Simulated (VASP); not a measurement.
# TiN: single point with LDA

TiN:

```
Ti N
1.0
     0.00000    2.08588    2.08588
     2.08588    0.00000    2.08588
     2.08588    2.08588    0.00000
Ti N
1 1
Direct
  0.00000 0.00000 0.00000
  0.50000 0.50000 0.50000
```

```yaml
Program: VASP 6.6.1
Task: single point
Functional: LDA
Potentials_or_basis: VASP PAW LDA potentials, release 64 (Ti_sv, N_h)
Cutoff: 1330 eV
k_mesh: 24 × 24 × 24
Occupations: gaussian, width 0.1 eV
Spin: no spin polarisation
```

```yaml
Pressure: 0.9 GPa
Band_gap_on_the_k_mesh: zero (an odd number of electrons rules out a gap without spin polarisation)
```

Levels at points of the mesh, in eV from the Fermi level:
| k point | band 6 | band 7 | band 8 | band 9 | band 10 | band 11 | band 12 | band 13 |
| --- | --- | --- | --- | --- | --- | --- | --- | --- |
| (0.00, 0.00, 0.00) | -2.06 | -2.06 | -2.06 | -0.69 | -0.69 | -0.69 | 0.60 | 0.60 |
| (0.50, 0.00, 0.00) | -8.37 | -5.74 | -5.74 | 1.82 | 1.82 | 2.56 | 6.15 | 6.15 |
| (0.50, 0.50, 0.00) | -5.87 | -3.32 | -3.25 | -3.25 | 1.76 | 2.59 | 2.59 | 4.06 |

It took 8.3 min on 1 thread of AMD EPYC 7R43 64-Core Processor (Zen 3), on a shared host, peak memory 0.53 GiB.

Caveat: an odd number of electrons without spin polarisation forces a metal; a magnetic or distorted state may lie lower.
